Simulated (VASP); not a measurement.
# Ge (P6_3/mmc) in VASP: further runs

The runs below take Ge through single point, relaxation of cell and atoms, with PBEsol.

Program: VASP 6.6.1. These are calculated values, not measurements. Logs are shortened: lines on timing, memory, paths and dates and some standing lists are left out, and cuts for length are marked.

### Step 1. The cell of the first run

It takes space group P6_3/mmc (No. 194, hexagonal). The conventional cell has a = 3.996 Å, b = 3.996 Å, c = 6.596 Å, α = 90.00°, β = 90.00°, γ = 120.00°. Ge (site symmetry 3m) has 4 Ge at 2.45 to 2.47 Å within 3.2 Å.

This isn't the form of Ge at room conditions, which is diamond.

### Step 2. Single point, PBEsol

Input file INCAR:

```
PREC     = Accurate       # precision mode
ENCUT    = 520            # plane-wave cutoff, eV
EDIFF    = 1E-6           # SCF threshold, eV
ISMEAR   = 0              # smearing method
SIGMA    = 0.1            # smearing width, eV
LREAL    = F              # projectors in reciprocal space
LASPH    = T              # aspherical terms in the spheres
NELM     = 60             # most SCF steps
ALGO     = Normal         # electronic algorithm
ISIF     = 2              # what is computed and relaxed
LWAVE    = F              # write WAVECAR
LCHARG   = F              # write CHGCAR
GGA      = PS             # functional
NBANDS   = 36             # bands
```

Input file KPOINTS:

```
Automatic mesh
0
Gamma
  12 12 6
```

Input file POSCAR:

```
Ge
1.0
    3.9962202214      0.0000000000      0.0000000000
   -1.9981101107      3.4608282308      0.0000000000
    0.0000000000      0.0000000000      6.5960331347
Ge
4
Direct
    0.6666666667      0.3333333333      0.0629233156
    0.3333333333      0.6666666667      0.5629233156
    0.6666666667      0.3333333333      0.4370766844
    0.3333333333      0.6666666667      0.9370766844
```

Potentials or basis: VASP PAW PBE potentials, release 64 (Ge_d).

On the command line:

```bash
cat potpaw_PBE.64/Ge_d/POTCAR > POTCAR
mpirun -np 1 vasp_std > vasp.out
```

OUTCAR:

```text
PREC = Accurate
   ENCUT = 520
   EDIFF = 1E-6
   ISMEAR = 0
   LREAL = F
   LASPH = T
   NELM = 60
   ISIF = 2
   GGA = PS

 ion  position               nearest neighbor table
   1  0.667  0.333  0.063-   4 2.45   4 2.45   4 2.45   3 2.47
   2  0.333  0.667  0.563-   3 2.45   3 2.45   3 2.45   4 2.47
   3  0.667  0.333  0.437-   2 2.45   2 2.45   2 2.45   1 2.47
   4  0.333  0.667  0.937-   1 2.45   1 2.45   1 2.45   2 2.47

  LATTYP: Found a hexagonal cell.
 ALAT       =     3.9962202214
 C/A-ratio  =     1.6505679791

  Lattice vectors:

 A1 = (   3.9962202214,   0.0000000000,   0.0000000000)
 A2 = (  -1.9981101107,   3.4608282308,   0.0000000000)
 A3 = (   0.0000000000,   0.0000000000,   6.5960331347)

Analysis of symmetry for initial positions (statically):
=====================================================================
 Subroutine PRICEL returns:
 Original cell was already a primitive cell.

 Routine SETGRP: Setting up the symmetry group for a
 hexagonal supercell.

 Subroutine GETGRP returns: Found 24 space group operations
 (whereof 12 operations were pure point group operations)
 out of a pool of 24 trial point group operations.

The static configuration has the point symmetry D_3d.
 The point group associated with its full space group is D_6h.

Analysis of symmetry for dynamics (positions and initial velocities):
=====================================================================
 Subroutine PRICEL returns:
 Original cell was already a primitive cell.

 Routine SETGRP: Setting up the symmetry group for a
 hexagonal supercell.

 Subroutine GETGRP returns: Found 24 space group operations
 (whereof 12 operations were pure point group operations)
 out of a pool of 24 trial point group operations.

The dynamic configuration has the point symmetry D_3d.
 The point group associated with its full space group is D_6h.

 Subroutine INISYM returns: Found 24 space group operations
 (whereof 12 operations are pure point group operations),
 and found     1 'primitive' translations

----------------------------------------------------------------------------------------

                                     Primitive cell

  volume of cell :      91.2247

  direct lattice vectors                    reciprocal lattice vectors
     3.996220221  0.000000000  0.000000000     0.250236460  0.144474087  0.000000000
    -1.998110111  3.460828231  0.000000000     0.000000000  0.288948175  0.000000000
     0.000000000  0.000000000  6.596033135     0.000000000  0.000000000  0.151606273

  length of vectors
     3.996220221  3.996220221  6.596033135     0.288948175  0.288948175  0.151606273

  position of ions in fractional coordinates (direct lattice)
     0.666666667  0.333333333  0.062923316
     0.333333333  0.666666667  0.562923316
     0.666666667  0.333333333  0.437076684
     0.333333333  0.666666667  0.937076684

  ion indices of the primitive-cell ions
   primitive index   ion index
                 1           1
                 2           2
                 3           3
                 4           4

----------------------------------------------------------------------------------------

 KPOINTS: Automatic mesh

Automatic generation of k-mesh.
 Grid dimensions read from file:
 generate k-points for:   12   12    6

 Generating k-lattice:

  Cartesian coordinates                     Fractional coordinates (reciprocal lattice)
     0.020853038  0.012039507  0.000000000     0.083333333  0.000000000  0.000000000
     0.000000000  0.024079015  0.000000000     0.000000000  0.083333333  0.000000000
     0.000000000  0.000000000  0.025267712     0.000000000  0.000000000  0.166666667

  Length of vectors
     0.024079015  0.024079015  0.025267712

  Shift w.r.t. Gamma in fractional coordinates (k-lattice)
     0.000000000  0.000000000  0.000000000

 Subroutine IBZKPT returns following result:
 ===========================================

 Found     76 irreducible k-points:

 Following reciprocal coordinates:
            Coordinates               Weight
  0.000000  0.000000  0.000000      1.000000
  0.083333 -0.000000  0.000000      6.000000
  0.166667 -0.000000  0.000000      6.000000
  0.250000 -0.000000  0.000000      6.000000
  0.333333 -0.000000  0.000000      6.000000
  0.416667 -0.000000  0.000000      6.000000
[... 16 lines left out ...]
  0.250000 -0.000000  0.166667     12.000000
  0.333333 -0.000000  0.166667     12.000000
 [... further k-points ...]
   k-points           NKPTS =     76   k-points in BZ     NKDIM =     76   number of bands    NBANDS=     36
   number of dos      NEDOS =    301   number of ions     NIONS =      4
   total plane-waves  NPLWV =  45000
   dimension x,y,z NGX =    30 NGY =   30 NGZ =   50
   dimension x,y,z NGXF=    60 NGYF=   60 NGZF=  100
   ions per type =               4
   NGX,Y,Z   is equivalent  to a cutoff of  12.48, 12.48, 12.60 a.u.
   NGXF,Y,Z  is equivalent  to a cutoff of  24.96, 24.96, 25.20 a.u.
 SYSTEM =  unknown system
   PREC   = accura    normal or accurate (medium, high low for compatibility)
   ISTART =      0    job   : 0-new  1-cont  2-samecut
   ICHARG =      2    charge: 1-file 2-atom 10-const
   ISPIN  =      1    spin polarized calculation?
   LNONCOLLINEAR =      F non collinear calculations
   LSORBIT =      F    spin-orbit coupling
   LASPH  =      T    aspherical Exc in radial PAW
   ENCUT  =  520.0 eV  38.22 Ry    6.18 a.u.   7.43  7.43 12.26*2*pi/ulx,y,z
   NELM   =     60;   NELMIN=  2; NELMDL= -5     # of ELM steps
   EDIFF  = 0.1E-05   stopping-criterion for ELM
   LREAL  =      F    real-space projection
   EDIFFG = 0.1E-04   stopping-criterion for IOM
   NSW    =      0    number of steps for IOM
   IBRION =     -1    ionic relax: 0-MD 1-quasi-New 2-CG
   NFREE  =      0    steps in history (QN), initial steepest desc. (CG)
   ISIF   =      2    stress and relaxation
   ISYM   =      2    0-nonsym 1-usesym 2-fastsym
   POTIM  = 0.5000    time-step for ionic-motion
   TEBEG  =    0.0;   TEEND  =   0.0 temperature during run
   PSTRESS=    0.0 pullay stress
   NELECT =      56.0000    total number of electrons
   NUPDOWN=      -1.0000    fix difference up-down
   EMIN   =  10.00;   EMAX   =-10.00  energy-range for DOS
   EFERMI =   0.00;   METHOD = LEGACY
   ISMEAR =     0;   SIGMA  =   0.10  broadening in eV -4-tet -1-fermi 0-gaus
   EFERMI_NEDOS =   21; number of points for ismear=-14 and -15
   IALGO  =     38    algorithm
   IMIX   =      4    mixing-type and parameters
     AMIX     =   0.40;   BMIX     =  1.00
     AMIX_MAG =   1.60;   BMIX_MAG =  1.00
  volume/ion in A,a.u.               =      22.81       153.90
  Fermi-wavevector in a.u.,A,eV,Ry     =   1.391340  2.629252 26.338542  1.935828
  Thomas-Fermi vector in A             =   2.515189
   LORBIT       =      0    0 simple, 1 ext, 2 COOP (PROOUT), +10 PAW based schemes
   GGA     = PS    functional components
   LHFCALC =     F    Hartree Fock is set to
   AEXX    =    0.0000 exact exchange contribution
   IVDW    =     0    specifies the selected vdW correction
   LEPSILON=     F    determine dielectric tensor
   LRPA    =     F    only Hartree local field effects (RPA)
 non-spin polarized calculation
 Gauss-broadening in eV      SIGMA  =   0.10
  energy-cutoff  :      520.00
  volume of cell :       91.22
 maximum number of plane-waves:      2491
 NGX is ok and might be reduce to    30

 number of electron      56.0000054 magnetization

 Free energy of the ion-electron system (eV)
  ---------------------------------------------------
  ext. energy  EPLUGINS =         0.00000000
  ---------------------------------------------------
  free energy    TOTEN  =       -19.68470614 eV

  energy without entropy =      -19.68410183  energy(sigma->0) =      -19.68440399

 E-fermi :   4.8650     XC(G=0): -10.0885

 val. band max:        4.8125402445   @ k =   0.0000   0.0000   0.0000
 cond. band min:       4.9638170241   @ k =   0.0000   0.0000   0.0000
 fundamental gap:      0.1512767796
 Fermi energy:         4.8649709497

 k-point     1 :       0.0000    0.0000    0.0000
  band No.  band energies     occupation
      1     -20.0019      2.00000
      2     -20.0019      2.00000
      3     -19.9636      2.00000
      4     -19.9634      2.00000
      5     -19.9634      2.00000
      6     -19.9506      2.00000
[... 28 lines left out ...]
     35       9.3823      0.00000
     36      10.7867      0.00000

 k-point     2 :       0.0833   -0.0000    0.0000
  band No.  band energies     occupation
      1     -20.0067      2.00000
      2     -20.0034      2.00000
      3     -19.9683      2.00000
      4     -19.9659      2.00000
      5     -19.9634      2.00000
      6     -19.9446      2.00000
[... 28 lines left out ...]
     35       9.6932      0.00000
     36      11.2296      0.00000

 k-point     3 :       0.1667   -0.0000    0.0000
  band No.  band energies     occupation
      1     -20.0148      2.00000
      2     -20.0065      2.00000
      3     -19.9771      2.00000
      4     -19.9716      2.00000
      5     -19.9625      2.00000
      6     -19.9355      2.00000
[... 28 lines left out ...]
     35      10.5023      0.00000
     36      10.5511      0.00000

 k-point     4 :       0.2500   -0.0000    0.0000
  band No.  band energies     occupation
      1     -20.0202      2.00000
      2     -20.0093      2.00000
      3     -19.9863      2.00000
      4     -19.9773      2.00000
      5     -19.9587      2.00000
      6     -19.9283      2.00000
[... 28 lines left out ...]
     35      11.1970      0.00000
     36      11.6012      0.00000

 k-point     5 :       0.3333   -0.0000    0.0000
  band No.  band energies     occupation
      1     -20.0214      2.00000
      2     -20.0107      2.00000
      3     -19.9952      2.00000
      4     -19.9815      2.00000
      5     -19.9516      2.00000
      6     -19.9236      2.00000
[... 655 lines left out ...]
 k-point    22 :       0.1667   -0.0000    0.1667
  band No.  band energies     occupation
      1     -20.0121      2.00000
      2     -20.0047      2.00000
      3     -19.9755      2.00000
      4     -19.9750      2.00000
      5     -19.9659      2.00000
      6     -19.9365      2.00000
[... 28 lines left out ...]
     35      10.2893      0.00000
     36      10.9851      0.00000

 k-point    23 :       0.2500   -0.0000    0.1667
  band No.  band energies     occupation
      1     -20.0171      2.00000
      2     -20.0075      2.00000
      3     -19.9841      2.00000
      4     -19.9801      2.00000
      5     -19.9621      2.00000
      6     -19.9293      2.00000
[... 28 lines left out ...]
     35      11.0321      0.00000
     36      11.3514      0.00000

 k-point    24 :       0.3333   -0.0000    0.1667
  band No.  band energies     occupation
      1     -20.0181      2.00000
      2     -20.0091      2.00000
      3     -19.9924      2.00000
      4     -19.9840      2.00000
      5     -19.9548      2.00000
      6     -19.9242      2.00000
[... 28 lines left out ...]
     35      11.7908      0.00000
     36      12.4624      0.00000

 [... further k-points ...]
[... 5 lines left out ...]
  --------------------------------------------------------------------------------------
  -------------------------------------------------------------------------------------
  Total       -0.0410187     -0.0410187     -0.0717673      0.0000000     -0.0000000      0.0000000
  in kB       -0.7204104     -0.7204104     -1.2604485      0.0000000     -0.0000000      0.0000000
  external PRESSURE =      -0.9004231 kB  Pullay stress =       0.0000000 kB

 VOLUME and BASIS-vectors are now :
 -----------------------------------------------------------------------------
  energy-cutoff  :      520.00
  volume of cell :       91.22
      direct lattice vectors                 reciprocal lattice vectors
     3.996220221  0.000000000  0.000000000     0.250236460  0.144474087  0.000000000
    -1.998110111  3.460828231  0.000000000     0.000000000  0.288948175  0.000000000
     0.000000000  0.000000000  6.596033135     0.000000000  0.000000000  0.151606273

 POSITION                                       TOTAL-FORCE (eV/Angst)
 -----------------------------------------------------------------------------------
      1.99811      1.15361      0.41504         0.000000     -0.000000     -0.005130
     -0.00000      2.30722      3.71306        -0.000000      0.000000     -0.005130
      1.99811      1.15361      2.88297         0.000000     -0.000000      0.005130
     -0.00000      2.30722      6.18099        -0.000000      0.000000      0.005130
 -----------------------------------------------------------------------------------
    total drift:                                0.000000     -0.000000      0.000000

  FREE ENERGIE OF THE ION-ELECTRON SYSTEM (eV)
  ---------------------------------------------------
  free  energy   TOTEN  =       -19.6847061381 eV

  energy  without entropy=      -19.6841018340  energy(sigma->0) =      -19.68440399
```

Wall time 3.6 min (1 thread of Intel Xeon Platinum 8488C (Sapphire Rapids), shared host); peak memory 0.31 GiB.

Results:

```yaml
Free_energy: -19.6847 eV
Pressure: -0.1 GPa
Largest_force: 0.005 eV/Å
Band_gap_on_the_k_mesh: zero (bands 28 and 29 overlap by 0.02 eV)
```

Forces on the atoms (eV/Å):
```
Ge   0.000  0.000 -0.005
Ge   0.000  0.000 -0.005
Ge   0.000  0.000  0.005
Ge   0.000  0.000  0.005
```

Caveat: semilocal functionals underestimate gaps, and a narrow one can read as zero; the PAW data sets were made with another functional, which shifts forces and pressure a little.

### Step 3. Relaxation of cell and atoms, PBEsol

This run uses another cell than the first one, of 23.86 Å³/atom.

Input file INCAR:

```
SYSTEM = Ge
PREC     = Accurate       ! precision mode
ENCUT    = 600            ! plane-wave cutoff, eV
EDIFF    = 1E-6           ! SCF threshold, eV
ISMEAR   = 0              ! smearing method
SIGMA    = 0.1            ! smearing width, eV
LREAL    = .False.        ! projectors in reciprocal space
LASPH    = .True.         ! aspherical terms in the spheres
NELM     = 80             ! most SCF steps
ALGO     = Normal         ! electronic algorithm
ISIF     = 3              ! what is computed and relaxed
LWAVE    = .False.        ! write WAVECAR
LCHARG   = .False.        ! write CHGCAR
GGA      = PS             ! functional
IBRION   = 2              ! ionic algorithm
NSW      = 70             ! ionic steps
EDIFFG   = -0.005         ! ionic threshold
```

Input file KPOINTS:

```
Automatic mesh
0
Gamma
  12 12 6
  0 0 0
```

Input file POSCAR:

```
Ge
1.0
    4.0581567173      0.0000000000      0.0000000000
   -2.0290783587      3.5144668097      0.0000000000
    0.0000000000      0.0000000000      6.6925282050
Ge
4
Direct
    0.6666666667      0.3333333333      0.0627911822
    0.3333333333      0.6666666667      0.5627911822
    0.6666666667      0.3333333333      0.4372088178
    0.3333333333      0.6666666667      0.9372088178
```

Potentials or basis: VASP PAW PBE potentials, release 64 (Ge_d).

On the command line:

```bash
cat potpaw_PBE.64/Ge_d/POTCAR > POTCAR
mpirun -np 1 vasp_std > vasp.out
```

Run time: 15 min. Hardware: 1 thread of Intel Xeon Platinum 8488C (Sapphire Rapids), shared host; peak memory 0.37 GiB.

It converged, with:

```yaml
Free_energy: -19.6855 eV
Relaxed_volume: 22.80 Å³/atom
Relaxed_cell: a = 3.997 Å, b = 3.997 Å, c = 6.592 Å, α = 90.00°, β = 90.00°, γ = 120.00°
Space_group_after_relaxing_to_0.1_Å: P6_3/mmc (No. 194)
Energy_gained_by_relaxing: 9.7 meV/atom
Ionic_steps: 9
Pressure_after_relaxing: 0.0 GPa
Largest_force_after_relaxing: 0.004 eV/Å
Band_gap_on_the_k_mesh: zero (bands 28 and 29 overlap by 0.03 eV)
```

Forces in eV/Å, atoms in the order of the input:
```
Ge   0.000  0.000  0.004
Ge   0.000  0.000  0.004
Ge   0.000  0.000 -0.004
Ge   0.000  0.000 -0.004
```

The path:
```tsv
step	energy change (eV)	largest force (eV/Å)	pressure (GPa)	volume (Å³)
1	0.0000	0.0096	-2.81	95.45
2	-0.0341	0.0202	1.10	89.79
3	-0.0386	0.0120	0.10	91.19
4	-0.0386	0.0119	-0.21	91.33
5	-0.0386	0.0009	0.06	91.30
6	-0.0386	0.0020	-0.07	91.30
7	-0.0386	0.0000	-0.13	91.30
8	-0.0386	0.0028	-0.08	91.26
9	-0.0386	0.0045	0.01	91.20
```

Final structure:
```
CELL_PARAMETERS angstrom
3.99700 0.00000 0.00000
-1.99850 3.46151 0.00000
0.00000 0.00000 6.59175
ATOMIC_POSITIONS crystal
Ge 0.66667 0.33333 0.06281
Ge 0.33333 0.66667 0.56281
Ge 0.66667 0.33333 0.43719
Ge 0.33333 0.66667 0.93719
```

Levels at points of the mesh, in eV from the Fermi level:
| k point | band 25 | band 26 | band 27 | band 28 | band 29 | band 30 | band 31 | band 32 |
| --- | --- | --- | --- | --- | --- | --- | --- | --- |
| (0.00, 0.00, 0.00) | -1.51 | -0.17 | -0.17 | -0.04 | 0.10 | 0.10 | 2.22 | 2.22 |
| (0.50, 0.00, 0.00) | -4.63 | -3.10 | -2.86 | -1.47 | 0.44 | 1.59 | 3.48 | 3.66 |
| (0.00, 0.00, 0.50) | -0.88 | -0.88 | -0.88 | -0.88 | 0.62 | 0.62 | 3.33 | 3.33 |
| (0.50, 0.00, 0.50) | -2.58 | -2.58 | -2.44 | -2.44 | 0.45 | 0.45 | 2.03 | 2.03 |

Caveat: semilocal functionals underestimate gaps, and a narrow one can read as zero; the PAW data sets were made with another functional, which shifts forces and pressure a little.

The gap in the log of VASP goes by the Fermi energy; the results here count the filled bands.